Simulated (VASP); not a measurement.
# TaC (Fm-3m) in VASP: a series of runs

The runs below take TaC through relaxation of cell and atoms, single point, with PBEsol+D4, LDA.

Everything below comes from runs of VASP 6.6.1. Logs are shortened: lines on timing, memory, paths and dates and some standing lists are left out, and cuts for length are marked.

### Step 1. The cell of the first run

The structure is cubic, space group Fm-3m (No. 225). The conventional cell has a = 4.446 Å, b = 4.446 Å, c = 4.446 Å, α = 90.00°, β = 90.00°, γ = 90.00°. Within 2.9 Å of Ta (site symmetry m-3m) lie 6 C at 2.22 Å. C (site symmetry m-3m) has 6 Ta at 2.22 Å within 2.9 Å.

### Step 2. Relaxation of cell and atoms, PBEsol+D4

Contents of INCAR:

```
PREC = Accurate
ENCUT = 600
EDIFF = 1E-7
ISMEAR = -1
SIGMA = 0.05
LREAL = False
LASPH = True
NELM = 120
ALGO = Normal
ISIF = 3
LWAVE = False
LCHARG = False
GGA = PS
IVDW = 13
IBRION = 2
NSW = 80
EDIFFG = -0.02
GGA_COMPAT = False
NELMIN = 4
```

Contents of KPOINTS:

```
Automatic mesh
0
Gamma
  10 10 10
```

Contents of POSCAR:

```
TaC
1.0
    0.0000000000      2.2230000000      2.2230000000
    2.2230000000      0.0000000000      2.2230000000
    2.2230000000      2.2230000000      0.0000000000
Ta C
1 1
Direct
    0.0000000000      0.0000000000      0.0000000000
    0.5000000000      0.5000000000      0.5000000000
```

Potentials or basis: VASP PAW PBE potentials, release 64 (Ta_pv, C).

The run is started by

```console
cat potpaw_PBE.64/Ta_pv/POTCAR potpaw_PBE.64/C/POTCAR > POTCAR
mpirun -np 1 vasp_std > vasp.out
```

OUTCAR:

```text
PREC = Accurate
   ENCUT = 600
   EDIFF = 1E-7
   ISMEAR = -1
   LREAL = False
   LASPH = True
   NELM = 120
   ISIF = 3
   GGA = PS
   IVDW = 13
   IBRION = 2
   NSW = 80
   EDIFFG = -0.02
   NELMIN = 4

 ion  position               nearest neighbor table
   1  0.000  0.000  0.000-   2 2.22   2 2.22   2 2.22   2 2.22   2 2.22   2 2.22
   2  0.500  0.500  0.500-   1 2.22   1 2.22   1 2.22   1 2.22   1 2.22   1 2.22

  LATTYP: Found a face centered cubic cell.
 ALAT       =     4.4460000000

  Lattice vectors:

 A1 = (   0.0000000000,   2.2230000000,   2.2230000000)
 A2 = (   2.2230000000,   0.0000000000,   2.2230000000)
 A3 = (   2.2230000000,   2.2230000000,   0.0000000000)

Analysis of symmetry for initial positions (statically):
=====================================================================
 Subroutine PRICEL returns:
 Original cell was already a primitive cell.

 Routine SETGRP: Setting up the symmetry group for a
 face centered cubic supercell.

 Subroutine GETGRP returns: Found 48 space group operations
 (whereof 48 operations were pure point group operations)
 out of a pool of 48 trial point group operations.

The static configuration has the point symmetry O_h .

Analysis of symmetry for dynamics (positions and initial velocities):
=====================================================================
 Subroutine PRICEL returns:
 Original cell was already a primitive cell.

 Routine SETGRP: Setting up the symmetry group for a
 face centered cubic supercell.

 Subroutine GETGRP returns: Found 48 space group operations
 (whereof 48 operations were pure point group operations)
 out of a pool of 48 trial point group operations.

The dynamic configuration has the point symmetry O_h .

 Subroutine INISYM returns: Found 48 space group operations
 (whereof 48 operations are pure point group operations),
 and found     1 'primitive' translations

----------------------------------------------------------------------------------------

                                     Primitive cell

  volume of cell :      21.9709

  direct lattice vectors                    reciprocal lattice vectors
     0.000000000  2.223000000  2.223000000    -0.224921278  0.224921278  0.224921278
     2.223000000  0.000000000  2.223000000     0.224921278 -0.224921278  0.224921278
     2.223000000  2.223000000  0.000000000     0.224921278  0.224921278 -0.224921278

  length of vectors
     3.143796749  3.143796749  3.143796749     0.389575080  0.389575080  0.389575080

  position of ions in fractional coordinates (direct lattice)
     0.000000000  0.000000000  0.000000000
     0.500000000  0.500000000  0.500000000

  ion indices of the primitive-cell ions
   primitive index   ion index
                 1           1
                 2           2

----------------------------------------------------------------------------------------

 KPOINTS: Automatic mesh

Automatic generation of k-mesh.
 Grid dimensions read from file:
 generate k-points for:   10   10   10

 Generating k-lattice:

  Cartesian coordinates                     Fractional coordinates (reciprocal lattice)
    -0.022492128  0.022492128  0.022492128     0.100000000  0.000000000  0.000000000
     0.022492128 -0.022492128  0.022492128     0.000000000  0.100000000  0.000000000
     0.022492128  0.022492128 -0.022492128     0.000000000  0.000000000  0.100000000

  Length of vectors
     0.038957508  0.038957508  0.038957508

  Shift w.r.t. Gamma in fractional coordinates (k-lattice)
     0.000000000  0.000000000  0.000000000

 Subroutine IBZKPT returns following result:
 ===========================================

 Found     47 irreducible k-points:

 Following reciprocal coordinates:
            Coordinates               Weight
  0.000000  0.000000  0.000000      1.000000
  0.100000  0.000000  0.000000      8.000000
  0.200000  0.000000  0.000000      8.000000
  0.300000  0.000000  0.000000      8.000000
  0.400000  0.000000  0.000000      8.000000
  0.500000  0.000000  0.000000      4.000000
[... 16 lines left out ...]
  0.300000  0.300000  0.000000      6.000000
  0.400000  0.300000  0.000000     24.000000
 [... further k-points ...]
   k-points           NKPTS =     47   k-points in BZ     NKDIM =     47   number of bands    NBANDS=     11
   number of dos      NEDOS =    301   number of ions     NIONS =      2
   total plane-waves  NPLWV =  21952
   dimension x,y,z NGX =    28 NGY =   28 NGZ =   28
   dimension x,y,z NGXF=    56 NGYF=   56 NGZF=   56
   ions per type =               1   1
   NGX,Y,Z   is equivalent  to a cutoff of  14.81, 14.81, 14.81 a.u.
   NGXF,Y,Z  is equivalent  to a cutoff of  29.61, 29.61, 29.61 a.u.
 SYSTEM =  unknown system
   PREC   = accura    normal or accurate (medium, high low for compatibility)
   ISTART =      0    job   : 0-new  1-cont  2-samecut
   ICHARG =      2    charge: 1-file 2-atom 10-const
   ISPIN  =      1    spin polarized calculation?
   LNONCOLLINEAR =      F non collinear calculations
   LSORBIT =      F    spin-orbit coupling
   LASPH  =      T    aspherical Exc in radial PAW
   ENCUT  =  600.0 eV  44.10 Ry    6.64 a.u.   6.28  6.28  6.28*2*pi/ulx,y,z
   NELM   =    120;   NELMIN=  4; NELMDL= -5     # of ELM steps
   EDIFF  = 0.1E-06   stopping-criterion for ELM
   LREAL  =      F    real-space projection
   EDIFFG = -.2E-01   stopping-criterion for IOM
   NSW    =     80    number of steps for IOM
   IBRION =      2    ionic relax: 0-MD 1-quasi-New 2-CG
   NFREE  =      1    steps in history (QN), initial steepest desc. (CG)
   ISIF   =      3    stress and relaxation
   ISYM   =      2    0-nonsym 1-usesym 2-fastsym
   POTIM  = 0.5000    time-step for ionic-motion
   TEBEG  =    0.0;   TEEND  =   0.0 temperature during run
   PSTRESS=    0.0 pullay stress
   NELECT =      15.0000    total number of electrons
   NUPDOWN=      -1.0000    fix difference up-down
   EMIN   =  10.00;   EMAX   =-10.00  energy-range for DOS
   EFERMI =   0.00;   METHOD = LEGACY
   ISMEAR =    -1;   SIGMA  =   0.05  broadening in eV -4-tet -1-fermi 0-gaus
   EFERMI_NEDOS =   21; number of points for ismear=-14 and -15
   IALGO  =     38    algorithm
   IMIX   =      4    mixing-type and parameters
     AMIX     =   0.40;   BMIX     =  1.00
     AMIX_MAG =   1.60;   BMIX_MAG =  1.00
  volume/ion in A,a.u.               =      10.99        74.13
  Fermi-wavevector in a.u.,A,eV,Ry     =   1.441526  2.724089 28.272865  2.077997
  Thomas-Fermi vector in A             =   2.560148
   LORBIT       =      0    0 simple, 1 ext, 2 COOP (PROOUT), +10 PAW based schemes
   GGA     = PS    functional components
   LHFCALC =     F    Hartree Fock is set to
   AEXX    =    0.0000 exact exchange contribution
   IVDW    =    13    specifies the selected vdW correction
   LEPSILON=     F    determine dielectric tensor
   LRPA    =     F    only Hartree local field effects (RPA)
 conjugate gradient relaxation of ions
 non-spin polarized calculation
  energy-cutoff  :      600.00
  volume of cell :       21.97
 maximum number of plane-waves:       754
 NGX is ok and might be reduce to    28
   NGX = 13   NGY = 13   NGZ = 13

--------------------------------------- Ionic step        1  -------------------------------------------

 number of electron      14.9999999 magnetization

 Free energy of the ion-electron system (eV)
  ---------------------------------------------------
  ext. energy  EPLUGINS =         0.00000000
  ---------------------------------------------------
  free energy    TOTEN  =       -23.53507566 eV

  energy without entropy =      -23.53275834  energy(sigma->0) =      -23.53391700

------------------------ aborting loop because EDIFF is reached ----------------------------------------

  DFT-D4 for vdW energy calculation

  Edisp (eV):   -0.34471

  FORCE on cell =-STRESS in cart. coord.  units (eV):
  Direction    XX          YY          ZZ          XY          YZ          ZX
  --------------------------------------------------------------------------------------
  -------------------------------------------------------------------------------------
  Total      -0.43961    -0.43961    -0.43961    -0.00000     0.00000     0.00000
  in kB     -32.05721   -32.05721   -32.05721    -0.00000     0.00000     0.00000
  external pressure =      -32.06 kB  Pullay stress =        0.00 kB

 VOLUME and BASIS-vectors are now :
 -----------------------------------------------------------------------------
  energy-cutoff  :      600.00
  volume of cell :       21.97
      direct lattice vectors                 reciprocal lattice vectors
     0.000000000  2.223000000  2.223000000    -0.224921278  0.224921278  0.224921278
     2.223000000  0.000000000  2.223000000     0.224921278 -0.224921278  0.224921278
     2.223000000  2.223000000  0.000000000     0.224921278  0.224921278 -0.224921278
[... 41 lines left out ...]
 POSITION                                       TOTAL-FORCE (eV/Angst)
 -----------------------------------------------------------------------------------
      4.39886      4.39886      4.39886         0.000000     -0.000000      0.000000
      2.19943      2.19943      2.19943         0.000000      0.000000     -0.000000
 -----------------------------------------------------------------------------------
    total drift:                                0.000000      0.000000      0.000000

  FREE ENERGIE OF THE ION-ELECTRON SYSTEM (eV)
  ---------------------------------------------------
  free  energy   TOTEN  =       -23.8694474301 eV

  energy  without entropy=      -23.8673008071  energy(sigma->0) =      -23.86837412

--------------------------------------- Ionic step        3  -------------------------------------------

 number of electron      14.9999999 magnetization

 Free energy of the ion-electron system (eV)
  ---------------------------------------------------
  ext. energy  EPLUGINS =         0.00000000
  ---------------------------------------------------
  free energy    TOTEN  =       -23.53405399 eV

  energy without entropy =      -23.53178877  energy(sigma->0) =      -23.53292138

 E-fermi :   8.3300     XC(G=0): -13.4066

 val. band max:        8.2898082129   @ k =   0.2000   0.0000   0.0000
 cond. band min:       8.5062420921   @ k =  -0.4000   0.3000   0.0000
 fundamental gap:      0.2164338793
 Fermi energy:         8.3299921684

 k-point     1 :       0.0000    0.0000    0.0000
  band No.  band energies     occupation
      1     -26.5477      2.00000
      2     -26.5477      2.00000
      3     -26.5477      2.00000
      4      -6.4994      2.00000
      5       7.0112      2.00000
      6       7.0112      2.00000
      7       7.0112      2.00000
      8       7.9491      1.99902
      9       7.9491      1.99902
     10       7.9491      1.99902
     11       9.0552      0.00000

 k-point     2 :       0.1000    0.0000    0.0000
  band No.  band energies     occupation
      1     -26.6254      2.00000
      2     -26.5555      2.00000
      3     -26.5555      2.00000
      4      -6.2103      2.00000
      5       5.8202      2.00000
      6       6.2765      2.00000
      7       6.2765      2.00000
      8       7.5783      2.00000
      9       7.5783      2.00000
     10       8.5675      0.01717
     11      10.7328      0.00000
[... 295 lines left out ...]
 k-point    24 :       0.4000    0.3000    0.0000
  band No.  band energies     occupation
      1     -27.1070      2.00000
      2     -26.7745      2.00000
      3     -26.7510      2.00000
      4      -4.0856      2.00000
      5       2.3237      2.00000
      6       3.9650      2.00000
      7       5.6820      2.00000
      8       6.5518      2.00000
      9      11.2009      0.00000
     10      12.5094      0.00000
     11      12.7383      0.00000

 [... further k-points ...]

------------------------ aborting loop because EDIFF is reached ----------------------------------------

  DFT-D4 for vdW energy calculation

  Edisp (eV):   -0.34779

  FORCE on cell =-STRESS in cart. coord.  units (eV):
  Direction    XX          YY          ZZ          XY          YZ          ZX
  --------------------------------------------------------------------------------------
  -------------------------------------------------------------------------------------
  Total      -0.00215    -0.00215    -0.00215    -0.00000    -0.00000     0.00000
  in kB      -0.15791    -0.15791    -0.15791    -0.00000    -0.00000     0.00000
  external pressure =       -0.16 kB  Pullay stress =        0.00 kB

 VOLUME and BASIS-vectors are now :
 -----------------------------------------------------------------------------
  energy-cutoff  :      600.00
  volume of cell :       21.77
      direct lattice vectors                 reciprocal lattice vectors
    -0.000000000  2.216130876  2.216130876    -0.225618444  0.225618444  0.225618444
     2.216130876 -0.000000000  2.216130876     0.225618444 -0.225618444  0.225618444
     2.216130876  2.216130876 -0.000000000     0.225618444  0.225618444 -0.225618444

 POSITION                                       TOTAL-FORCE (eV/Angst)
 -----------------------------------------------------------------------------------
      0.00000      0.00000      0.00000        -0.000000     -0.000000      0.000000
      2.21613      2.21613      2.21613         0.000000      0.000000     -0.000000
 -----------------------------------------------------------------------------------
    total drift:                                0.000000      0.000000      0.000000

  FREE ENERGIE OF THE ION-ELECTRON SYSTEM (eV)
  ---------------------------------------------------
  free  energy   TOTEN  =       -23.8818476786 eV

  energy  without entropy=      -23.8795824613  energy(sigma->0) =      -23.88071507

 reached required accuracy - stopping structural energy minimisation
```

It took 54 s on 1 thread of Intel Xeon 8259CL, shared host; peak memory 0.18 GiB.

Results:

* Free energy: -23.8818 eV
* Relaxed volume: 10.88 Å³/atom
* Relaxed cell: a = 3.134 Å, b = 3.134 Å, c = 3.134 Å, α = 60.00°, β = 60.00°, γ = 60.00°
* Space group after relaxing (to 0.1 Å): Fm-3m (No. 225)
* Energy gained by relaxing: 1.0 meV/atom
* Ionic steps: 3
* Pressure after relaxing: 0.0 GPa
* Band gap on the k mesh: zero (an odd number of electrons rules out a gap without spin polarisation)
* Dispersion energy per atom: -0.174 eV

Step by step:
```csv
step,energy change (eV),largest force (eV/Å),pressure (GPa),volume (Å³)
1,0.0000,0.0000,-3.21,21.97
2,0.0103,0.0000,8.34,21.28
3,-0.0021,0.0000,-0.02,21.77
```

Final structure:
```
Ta C
1.0
     0.00000    2.21613    2.21613
     2.21613    0.00000    2.21613
     2.21613    2.21613    0.00000
Ta C
1 1
Direct
  0.00000 0.00000 0.00000
  0.50000 0.50000 0.50000
```

Caveat: the PAW data sets were made with another functional, which shifts forces and pressure a little; spin-orbit coupling is left out, which moves the levels of the heavy elements.

### Step 3. Single point, LDA

This run uses another cell than the first one, of 10.33 Å³/atom.

Contents of INCAR:

```
SYSTEM = TaC
PREC = Accurate ; ENCUT = 600
EDIFF = 1E-6 ; ISMEAR = -1
SIGMA = 0.05 ; LREAL = .FALSE.
LASPH = .TRUE. ; NELM = 120
ALGO = Normal ; ISIF = 2
LWAVE = .FALSE. ; LCHARG = .FALSE.
NBANDS = 14 ; GGA_COMPAT = .FALSE.
```

Contents of KPOINTS:

```
regular mesh
0
G
  10 10 10
  0 0 0
```

Contents of POSCAR:

```
TaC
1.0
    0.0000000000      2.1776199197      2.1776199197
    2.1776199197      0.0000000000      2.1776199197
    2.1776199197      2.1776199197      0.0000000000
Ta C
1 1
Direct
    0.0000000000      0.0000000000      0.0000000000
    0.5000000000      0.5000000000      0.5000000000
```

Potentials or basis: VASP PAW LDA potentials, release 64 (Ta_pv, C).

The run is started by

```console
cat potpaw_LDA.64/Ta_pv/POTCAR potpaw_LDA.64/C/POTCAR > POTCAR
mpirun -np 1 vasp_std > vasp.out
```

It took 23 s on 1 thread of Intel Xeon Platinum 8375C at 2.90GHz (Ice Lake), shared host; peak memory 0.15 GiB.

It converged, with:

```yaml
Free_energy: -24.2522 eV
Pressure: 17.6 GPa
Band_gap_on_the_k_mesh: zero (an odd number of electrons rules out a gap without spin polarisation)
```

Levels at points of the mesh, in eV from the Fermi level:
```
           k point  band 5  band 6  band 7  band 8  band 9  band 10  band 11  band 12
(0.00, 0.00, 0.00)   -1.40   -1.40   -1.40   -0.38   -0.38    -0.38     0.80     0.80
(0.50, 0.00, 0.00)   -9.06   -5.76   -5.76    3.06    3.06     4.16     5.86    10.89
(0.50, 0.50, 0.00)   -4.88   -4.41   -1.60   -1.60    2.96     4.59     4.59     7.81
```

Caveat: the cell stands under pressure; spin-orbit coupling is left out, which moves the levels of the heavy elements.

### Step 4. Single point, LDA

This run uses another cell than the first one, of 10.55 Å³/atom.

Contents of INCAR:

```
PREC = Accurate
ENCUT = 600
EDIFF = 1E-6
ISMEAR = -1
SIGMA = 0.05
LREAL = F
LASPH = T
NELM = 120
ALGO = Normal
ISIF = 2
LWAVE = F
LCHARG = F
GGA = CA
NBANDS = 14
GGA_COMPAT = F
```

Contents of KPOINTS:

```
regular mesh
0
Gamma
  10 10 10
```

Contents of POSCAR:

```
TaC
1.0
    0.0000000000      2.1929557765      2.1929557765
    2.1929557765      0.0000000000      2.1929557765
    2.1929557765      2.1929557765      0.0000000000
Ta C
1 1
Direct
    0.0000000000      0.0000000000      0.0000000000
    0.5000000000      0.5000000000      0.5000000000
```

The run is started by

```console
cat potpaw_LDA.64/Ta_pv/POTCAR potpaw_LDA.64/C/POTCAR > POTCAR
mpirun -np 1 vasp_std > vasp.out
```

It took 21 s on 1 thread of Intel Xeon Platinum 8375C at 2.90GHz (Ice Lake), shared host; peak memory 0.15 GiB.

Results (log left out):

| Item | Value |
| --- | --- |
| Free energy | -24.2889 eV |
| Pressure | 8.9 GPa |
| Band gap on the k mesh | zero (an odd number of electrons rules out a gap without spin polarisation) |

Levels at points of the mesh, in eV from the Fermi level:
```csv
k point,band 5,band 6,band 7,band 8,band 9,band 10,band 11,band 12
"(0.00, 0.00, 0.00)",-1.37,-1.37,-1.37,-0.37,-0.37,-0.37,0.77,0.77
"(0.50, 0.00, 0.00)",-8.92,-5.64,-5.64,2.96,2.96,4.03,5.78,10.61
"(0.50, 0.50, 0.00)",-4.75,-4.42,-1.61,-1.61,2.87,4.44,4.44,7.53
```

Caveat: the cell stands under pressure; spin-orbit coupling is left out, which moves the levels of the heavy elements.

### Step 5. Overview

```csv
task,level,potentials or basis,cell,gap on the mesh (eV),pressure (GPa)
relaxation of cell and atoms,PBEsol+D4,"VASP PAW PBE potentials, release 64 (Ta_pv, C)","relaxed from a = 3.144 Å, angles 60.0°, 2 atoms",none,0.0
single point,LDA,"VASP PAW LDA potentials, release 64 (Ta_pv, C)","a = 3.080 Å, angles 60.0°, 2 atoms",none,17.6
single point,LDA,"VASP PAW LDA potentials, release 64 (Ta_pv, C)","a = 3.101 Å, angles 60.0°, 2 atoms",none,8.9
```

Alike in all rows: no spin polarisation; k mesh 10 × 10 × 10; cutoff (eV) 600; smearing fermi-dirac 0.05 eV.

Caveats: spin-orbit coupling is left out, which moves the levels of the heavy elements; the cell stands under pressure (at least some runs); the PAW data sets were made with another functional, which shifts forces and pressure a little (at least some runs).

Total energies depend on the potentials used, so only differences within one code and one set of settings carry meaning.
